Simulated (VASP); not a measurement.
# Pt (Fm-3m) in VASP: further runs

Pt is run at these levels: PBE; tasks: single point, relaxation of cell and atoms.

Program: VASP 6.6.1. These are calculated values, not measurements. Logs are shortened: lines on timing, memory, paths and dates and some standing lists are left out, and cuts for length are marked.

### 1 The cell of the first run

Symmetry: Fm-3m, No. 225, cubic system. The conventional cell has a = 3.970 Å, b = 3.970 Å, c = 3.970 Å, α = 90.00°, β = 90.00°, γ = 90.00°. Pt (site symmetry m-3m) has 12 Pt at 2.81 Å within 3.7 Å.

### 2 Single point, PBE

Input file INCAR:

```
ALGO = Normal ; EDIFF = 1E-6
ENCUT = 500 ; GGA = PE
GGA_COMPAT = F ; ISIF = 2
ISMEAR = 0 ; LASPH = T
LCHARG = F ; LREAL = F
LWAVE = F ; NBANDS = 11
NELM = 120 ; PREC = Accurate
SIGMA = 0.1
```

Input file KPOINTS:

```
k-points
0
Gamma
  18 18 18
```

Input file POSCAR:

```
Pt
1.0
    0.0000000000      1.9850557243      1.9850557243
    1.9850557243      0.0000000000      1.9850557243
    1.9850557243      1.9850557243      0.0000000000
Pt
1
Direct
    0.0000000000      0.0000000000      0.0000000000
```

Potentials or basis: VASP PAW PBE potentials, release 64 (Pt).

Started as:

```console
> cat potpaw_PBE.64/Pt/POTCAR > POTCAR
> mpirun -np 1 vasp_std > vasp.out
```

OUTCAR:

```text
EDIFF = 1E-6
   ENCUT = 500
   GGA = PE
   ISIF = 2
   ISMEAR = 0
   LASPH = T
   LREAL = F
   NELM = 120
   PREC = Accurate

 ion  position               nearest neighbor table
   1  0.000  0.000  0.000-

  LATTYP: Found a face centered cubic cell.
 ALAT       =     3.9701114486

  Lattice vectors:

 A1 = (   0.0000000000,   1.9850557243,   1.9850557243)
 A2 = (   1.9850557243,   0.0000000000,   1.9850557243)
 A3 = (   1.9850557243,   1.9850557243,   0.0000000000)

Analysis of symmetry for initial positions (statically):
=====================================================================
 Subroutine PRICEL returns:
 Original cell was already a primitive cell.

 Routine SETGRP: Setting up the symmetry group for a
 face centered cubic supercell.

 Subroutine GETGRP returns: Found 48 space group operations
 (whereof 48 operations were pure point group operations)
 out of a pool of 48 trial point group operations.

The static configuration has the point symmetry O_h .

Analysis of symmetry for dynamics (positions and initial velocities):
=====================================================================
 Subroutine PRICEL returns:
 Original cell was already a primitive cell.

 Routine SETGRP: Setting up the symmetry group for a
 face centered cubic supercell.

 Subroutine GETGRP returns: Found 48 space group operations
 (whereof 48 operations were pure point group operations)
 out of a pool of 48 trial point group operations.

The dynamic configuration has the point symmetry O_h .

 Subroutine INISYM returns: Found 48 space group operations
 (whereof 48 operations are pure point group operations),
 and found     1 'primitive' translations

----------------------------------------------------------------------------------------

                                     Primitive cell

  volume of cell :      15.6440

  direct lattice vectors                    reciprocal lattice vectors
     0.000000000  1.985055724  1.985055724    -0.251882098  0.251882098  0.251882098
     1.985055724  0.000000000  1.985055724     0.251882098 -0.251882098  0.251882098
     1.985055724  1.985055724  0.000000000     0.251882098  0.251882098 -0.251882098

  length of vectors
     2.807292727  2.807292727  2.807292727     0.436272591  0.436272591  0.436272591

  position of ions in fractional coordinates (direct lattice)
     0.000000000  0.000000000  0.000000000

  ion indices of the primitive-cell ions
   primitive index   ion index
                 1           1

----------------------------------------------------------------------------------------

 KPOINTS: k-points

Automatic generation of k-mesh.
 Grid dimensions read from file:
 generate k-points for:   18   18   18

 Generating k-lattice:

  Cartesian coordinates                     Fractional coordinates (reciprocal lattice)
    -0.013993450  0.013993450  0.013993450     0.055555556  0.000000000  0.000000000
     0.013993450 -0.013993450  0.013993450     0.000000000  0.055555556  0.000000000
     0.013993450  0.013993450 -0.013993450     0.000000000  0.000000000  0.055555556

  Length of vectors
     0.024237366  0.024237366  0.024237366

  Shift w.r.t. Gamma in fractional coordinates (k-lattice)
     0.000000000  0.000000000  0.000000000

 Subroutine IBZKPT returns following result:
 ===========================================

 Found    195 irreducible k-points:

 Following reciprocal coordinates:
            Coordinates               Weight
  0.000000  0.000000  0.000000      1.000000
  0.055556  0.000000  0.000000      8.000000
  0.111111  0.000000  0.000000      8.000000
  0.166667  0.000000  0.000000      8.000000
  0.222222  0.000000  0.000000      8.000000
  0.277778  0.000000  0.000000      8.000000
[... 16 lines left out ...]
 -0.277778  0.055556  0.000000     24.000000
 -0.222222  0.055556  0.000000     24.000000
 [... further k-points ...]
   k-points           NKPTS =    195   k-points in BZ     NKDIM =    195   number of bands    NBANDS=     11
   number of dos      NEDOS =    301   number of ions     NIONS =      1
   total plane-waves  NPLWV =   8000
   dimension x,y,z NGX =    20 NGY =   20 NGZ =   20
   dimension x,y,z NGXF=    40 NGYF=   40 NGZF=   40
   ions per type =               1
   NGX,Y,Z   is equivalent  to a cutoff of  11.84, 11.84, 11.84 a.u.
   NGXF,Y,Z  is equivalent  to a cutoff of  23.69, 23.69, 23.69 a.u.
 SYSTEM =  unknown system
   PREC   = accura    normal or accurate (medium, high low for compatibility)
   ISTART =      0    job   : 0-new  1-cont  2-samecut
   ICHARG =      2    charge: 1-file 2-atom 10-const
   ISPIN  =      1    spin polarized calculation?
   LNONCOLLINEAR =      F non collinear calculations
   LSORBIT =      F    spin-orbit coupling
   LASPH  =      T    aspherical Exc in radial PAW
   ENCUT  =  500.0 eV  36.75 Ry    6.06 a.u.   5.12  5.12  5.12*2*pi/ulx,y,z
   NELM   =    120;   NELMIN=  2; NELMDL= -5     # of ELM steps
   EDIFF  = 0.1E-05   stopping-criterion for ELM
   LREAL  =      F    real-space projection
   EDIFFG = 0.1E-04   stopping-criterion for IOM
   NSW    =      0    number of steps for IOM
   IBRION =     -1    ionic relax: 0-MD 1-quasi-New 2-CG
   NFREE  =      0    steps in history (QN), initial steepest desc. (CG)
   ISIF   =      2    stress and relaxation
   ISYM   =      2    0-nonsym 1-usesym 2-fastsym
   POTIM  = 0.5000    time-step for ionic-motion
   TEBEG  =    0.0;   TEEND  =   0.0 temperature during run
   PSTRESS=    0.0 pullay stress
   NELECT =      10.0000    total number of electrons
   NUPDOWN=      -1.0000    fix difference up-down
   EMIN   =  10.00;   EMAX   =-10.00  energy-range for DOS
   EFERMI =   0.00;   METHOD = LEGACY
   ISMEAR =     0;   SIGMA  =   0.10  broadening in eV -4-tet -1-fermi 0-gaus
   EFERMI_NEDOS =   21; number of points for ismear=-14 and -15
   IALGO  =     38    algorithm
   IMIX   =      4    mixing-type and parameters
     AMIX     =   0.40;   BMIX     =  1.00
     AMIX_MAG =   1.60;   BMIX_MAG =  1.00
  volume/ion in A,a.u.               =      15.64       105.57
  Fermi-wavevector in a.u.,A,eV,Ry     =   1.410237  2.664962 27.058840  1.988769
  Thomas-Fermi vector in A             =   2.532211
   LORBIT       =      0    0 simple, 1 ext, 2 COOP (PROOUT), +10 PAW based schemes
   GGA     = PE    functional components
   LHFCALC =     F    Hartree Fock is set to
   AEXX    =    0.0000 exact exchange contribution
   IVDW    =     0    specifies the selected vdW correction
   LEPSILON=     F    determine dielectric tensor
   LRPA    =     F    only Hartree local field effects (RPA)
 non-spin polarized calculation
 Gauss-broadening in eV      SIGMA  =   0.10
  energy-cutoff  :      500.00
  volume of cell :       15.64
 maximum number of plane-waves:       411
   NGX = 11   NGY = 11   NGZ = 11

 number of electron      10.0000002 magnetization

 Free energy of the ion-electron system (eV)
  ---------------------------------------------------
  ext. energy  EPLUGINS =         0.00000000
  ---------------------------------------------------
  free energy    TOTEN  =        -6.09996048 eV

  energy without entropy =       -6.08868555  energy(sigma->0) =       -6.09432302

 E-fermi :  10.5735     XC(G=0): -13.2715

 val. band max:       10.5731432713   @ k =  -0.3333   0.3889   0.1111
 cond. band min:      10.5840756771   @ k =   0.4444   0.1111   0.0000
 fundamental gap:      0.0109324058
 Fermi energy:        10.5734815984

 k-point     1 :       0.0000    0.0000    0.0000
  band No.  band energies     occupation
      1       0.7636      2.00000
      2       7.0036      2.00000
      3       7.0036      2.00000
      4       7.0036      2.00000
      5       9.0313      2.00000
      6       9.0313      2.00000
      7      25.3093      0.00000
      8      30.0687      0.00000
      9      30.0687      0.00000
     10      30.0687      0.00000
     11      35.2808      0.00000

 k-point     2 :       0.0556    0.0000    0.0000
  band No.  band energies     occupation
      1       0.8837      2.00000
      2       6.9513      2.00000
      3       7.0509      2.00000
      4       7.0509      2.00000
      5       9.0054      2.00000
      6       9.0054      2.00000
      7      25.4918      0.00000
      8      29.4025      0.00000
      9      30.2484      0.00000
     10      30.2484      0.00000
     11      35.9954      0.00000

 k-point     3 :       0.1111    0.0000    0.0000
  band No.  band energies     occupation
      1       1.2337      2.00000
      2       6.8169      2.00000
      3       7.1745      2.00000
      4       7.1745      2.00000
      5       8.9502      2.00000
      6       8.9502      2.00000
      7      25.9846      0.00000
      8      28.0017      0.00000
      9      30.7700      0.00000
     10      30.7700      0.00000
     11      36.6229      0.00000

 k-point     4 :       0.1667    0.0000    0.0000
  band No.  band energies     occupation
      1       1.7768      2.00000
      2       6.6662      2.00000
      3       7.3137      2.00000
      4       7.3137      2.00000
      5       8.9369      2.00000
      6       8.9369      2.00000
      7      26.3137      0.00000
      8      26.6706      0.00000
      9      31.5739      0.00000
     10      31.5739      0.00000
     11      35.0347      0.00000
[... 239 lines left out ...]
 k-point    22 :      -0.3333    0.0556    0.0000
  band No.  band energies     occupation
      1       3.6091      2.00000
      2       7.0990      2.00000
      3       7.2056      2.00000
      4       7.6176      2.00000
      5       9.6869      2.00000
      6      10.3874      1.99152
      7      19.9774      0.00000
      8      25.8964      0.00000
      9      29.8532      0.00000
     10      31.7993      0.00000
     11      35.0408      0.00000

 k-point    23 :      -0.2778    0.0556    0.0000
  band No.  band energies     occupation
      1       3.3060      2.00000
      2       6.8493      2.00000
      3       7.2741      2.00000
      4       7.3426      2.00000
      5       9.2232      2.00000
      6       9.9102      2.00000
      7      22.0663      0.00000
      8      26.5572      0.00000
      9      30.7205      0.00000
     10      33.5111      0.00000
     11      33.5212      0.00000

 k-point    24 :      -0.2222    0.0556    0.0000
  band No.  band energies     occupation
      1       2.7504      2.00000
      2       6.5431      2.00000
      3       7.3761      2.00000
      4       7.4396      2.00000
      5       8.8562      2.00000
      6       9.4945      2.00000
      7      24.0523      0.00000
      8      27.0416      0.00000
      9      31.2551      0.00000
     10      32.7696      0.00000
     11      33.9728      0.00000

 [... further k-points ...]

------------------------ aborting loop because EDIFF is reached ----------------------------------------

  FORCE on cell =-STRESS in cart. coord.  units (eV):
  Direction    XX          YY          ZZ          XY          YZ          ZX
  --------------------------------------------------------------------------------------
  -------------------------------------------------------------------------------------
  Total       -0.0462300     -0.0462300     -0.0462300      0.0000000      0.0000000      0.0000000
  in kB       -4.7346327     -4.7346327     -4.7346327      0.0000000      0.0000000      0.0000000
  external PRESSURE =      -4.7346327 kB  Pullay stress =       0.0000000 kB

 VOLUME and BASIS-vectors are now :
 -----------------------------------------------------------------------------
  energy-cutoff  :      500.00
  volume of cell :       15.64
      direct lattice vectors                 reciprocal lattice vectors
     0.000000000  1.985055724  1.985055724    -0.251882098  0.251882098  0.251882098
     1.985055724  0.000000000  1.985055724     0.251882098 -0.251882098  0.251882098
     1.985055724  1.985055724  0.000000000     0.251882098  0.251882098 -0.251882098

 POSITION                                       TOTAL-FORCE (eV/Angst)
 -----------------------------------------------------------------------------------
      0.00000      0.00000      0.00000         0.000000      0.000000      0.000000
 -----------------------------------------------------------------------------------
    total drift:                                0.000000      0.000000     -0.000000

  FREE ENERGIE OF THE ION-ELECTRON SYSTEM (eV)
  ---------------------------------------------------
  free  energy   TOTEN  =        -6.0999604828 eV

  energy  without entropy=       -6.0886855530  energy(sigma->0) =       -6.09432302
```

Wall time 24 s (1 thread of Intel Xeon 8481C, shared host); peak memory 0.15 GiB.

Results:

```
Free energy            : -6.1000 eV
Pressure               : -0.5 GPa
Band gap on the k mesh : zero (bands 5 and 6 overlap by 2.09 eV)
```

Levels at points of the mesh, in eV from the Fermi level:
```tsv
k point	band 1	band 2	band 3	band 4	band 5	band 6	band 7	band 8	band 9	band 10
(0.00, 0.00, 0.00)	-9.81	-3.57	-3.57	-3.57	-1.54	-1.54	14.74	19.50	19.50	19.50
(0.50, 0.00, 0.00)	-6.95	-3.63	-3.63	-0.32	0.03	0.03	5.56	14.29	18.73	18.73
(0.50, 0.50, 0.00)	-6.68	-6.24	-0.01	0.45	0.45	1.85	8.49	11.28	11.28	19.70
```

Caveat: spin-orbit coupling is left out, which moves the levels of the heavy elements.

### 3 Relaxation of cell and atoms, PBE

This run uses another cell than the first one, of 15.61 Å³/atom.

Input file INCAR:

```
  ALGO = Normal
  EDIFF = 1E-7
  EDIFFG = -0.002
  ENCUT = 500
  GGA = PE
  GGA_COMPAT = False
  IBRION = 2
  ISIF = 3
  ISMEAR = 0
  LASPH = True
  LCHARG = False
  LREAL = False
  LWAVE = False
  NELM = 120
  NELMIN = 4
  NSW = 100
  PREC = Accurate
  SIGMA = 0.1
```

KPOINTS is that of step 2.

Input file POSCAR:

```
Pt
1.0
    0.0000000000      1.9836407433      1.9836407433
    1.9836407433      0.0000000000      1.9836407433
    1.9836407433      1.9836407433      0.0000000000
Pt
1
Direct
    0.0000000000      0.0000000000      0.0000000000
```

Potentials or basis: VASP PAW PBE potentials, release 64 (Pt).

Started as:

```console
> cat potpaw_PBE.64/Pt/POTCAR > POTCAR
> mpirun -np 1 vasp_std > vasp.out
```

OUTCAR:

```text
EDIFF = 1E-7
   EDIFFG = -0.002
   ENCUT = 500
   GGA = PE
   IBRION = 2
   ISIF = 3
   ISMEAR = 0
   LASPH = True
   LREAL = False
   NELM = 120
   NELMIN = 4
   NSW = 100
   PREC = Accurate

 ion  position               nearest neighbor table
   1  0.000  0.000  0.000-

  LATTYP: Found a face centered cubic cell.
 ALAT       =     3.9672814866

  Lattice vectors:

 A1 = (   0.0000000000,   1.9836407433,   1.9836407433)
 A2 = (   1.9836407433,   0.0000000000,   1.9836407433)
 A3 = (   1.9836407433,   1.9836407433,   0.0000000000)

Analysis of symmetry for initial positions (statically):
=====================================================================
 Subroutine PRICEL returns:
 Original cell was already a primitive cell.
[... 253 lines left out ...]
 fundamental gap:      0.0111160831
 Fermi energy:        10.6102585524

 k-point     1 :       0.0000    0.0000    0.0000
  band No.  band energies     occupation
      1       0.7785      2.00000
      2       7.0287      2.00000
      3       7.0287      2.00000
      4       7.0287      2.00000
      5       9.0631      2.00000
      6       9.0631      2.00000
      7      25.3413      0.00000
      8      30.1117      0.00000
      9      30.1117      0.00000
[... 265 lines left out ...]
 k-point    24 :      -0.2222    0.0556    0.0000
  band No.  band energies     occupation
      1       2.7685      2.00000
      2       6.5665      2.00000
      3       7.4022      2.00000
      4       7.4659      2.00000
      5       8.8870      2.00000
      6       9.5276      2.00000
      7      24.1009      0.00000
      8      27.0824      0.00000
      9      31.3130      0.00000

 [... further k-points ...]

------------------------ aborting loop because EDIFF is reached ----------------------------------------

  FORCE on cell =-STRESS in cart. coord.  units (eV):
  Direction    XX          YY          ZZ          XY          YZ          ZX
  --------------------------------------------------------------------------------------
  -------------------------------------------------------------------------------------
  Total        0.0010779      0.0010779      0.0010779      0.0000000      0.0000000     -0.0000000
  in kB        0.1106114      0.1106114      0.1106114      0.0000000      0.0000000     -0.0000000
  external PRESSURE =       0.1106114 kB  Pullay stress =       0.0000000 kB
[... 16 lines left out ...]
  FREE ENERGIE OF THE ION-ELECTRON SYSTEM (eV)
  ---------------------------------------------------
  free  energy   TOTEN  =        -6.0999826548 eV

  energy  without entropy=       -6.0887406557  energy(sigma->0) =       -6.09436166

 reached required accuracy - stopping structural energy minimisation
```

OSZICAR:

```text
N       E                     dE             d eps       ncg     rms          rms(c)
DAV:   1     0.343107911597E+02    0.34311E+02   -0.53729E+03  3774   0.993E+02
DAV:   2    -0.605901241023E+01   -0.40370E+02   -0.38209E+02  3693   0.179E+02
DAV:   3    -0.648108463479E+01   -0.42207E+00   -0.41719E+00  4275   0.183E+01
DAV:   4    -0.648236285679E+01   -0.12782E-02   -0.12781E-02  3983   0.107E+00
[... 17 lines left out ...]
DAV:   1    -0.610001339170E+01   -0.34967E-04   -0.71984E-04  3579   0.285E-01    0.368E-02
DAV:   2    -0.609998341776E+01    0.29974E-04   -0.93370E-05  3538   0.846E-02    0.144E-02
DAV:   3    -0.609998220155E+01    0.12162E-05   -0.78244E-06  3661   0.228E-02    0.836E-03
DAV:   4    -0.609998265253E+01   -0.45099E-06   -0.31985E-07  3860   0.449E-03    0.268E-04
DAV:   5    -0.609998265476E+01   -0.22305E-08   -0.41541E-09  1788   0.608E-04
   3 F= -.60999827E+01 E0= -.60943617E+01  d E =-.306730E-06
```

CONTCAR:

```text
Pt
   1.00000000000000
    -0.0000000000000000    1.9837461034039017    1.9837461034039017
     1.9837461034039017    0.0000000000000000    1.9837461034039017
     1.9837461034039017    1.9837461034039017    0.0000000000000000
  Pt
     1
Direct
     0.0000000000000000    0.0000000000000000    0.0000000000000000

  0.00000000E+00  0.00000000E+00  0.00000000E+00
```

Run time: 32 s. Hardware: 1 thread of Intel Xeon 8481C, shared host; peak memory 0.15 GiB.

Results:

* Free energy: -6.1000 eV
* Relaxed volume: 15.61 Å³/atom
* Relaxed cell: a = 2.805 Å, b = 2.805 Å, c = 2.805 Å, α = 60.00°, β = 60.00°, γ = 60.00°
* Space group after relaxing (to 0.1 Å): Fm-3m (No. 225)
* Energy gained by relaxing: 0.0 meV/atom
* Ionic steps: 3
* Pressure after relaxing: 0.0 GPa
* Band gap on the k mesh: zero (bands 5 and 6 overlap by 2.10 eV)

Final structure:
```xyz
1
Lattice="0.0000 1.9837 1.9837 1.9837 0.0000 1.9837 1.9837 1.9837 0.0000" Properties=species:S:1:pos:R:3 pbc="T T T"
Pt    0.0000    0.0000    0.0000
```

Levels at points of the mesh, in eV from the Fermi level:
| k point | band 3 | band 4 | band 5 | band 6 | band 7 | band 8 |
| --- | --- | --- | --- | --- | --- | --- |
| (0.00, 0.00, 0.00) | -3.58 | -3.58 | -1.55 | -1.55 | 14.73 | 19.50 |
| (0.50, 0.00, 0.00) | -3.64 | -0.33 | 0.03 | 0.03 | 5.58 | 14.29 |
| (0.50, 0.50, 0.00) | 0.00 | 0.45 | 0.45 | 1.85 | 8.51 | 11.28 |

Caveat: spin-orbit coupling is left out, which moves the levels of the heavy elements.

(Continued in part 2 of 2.)

The gap in the log of VASP goes by the Fermi energy; the results here count the filled bands.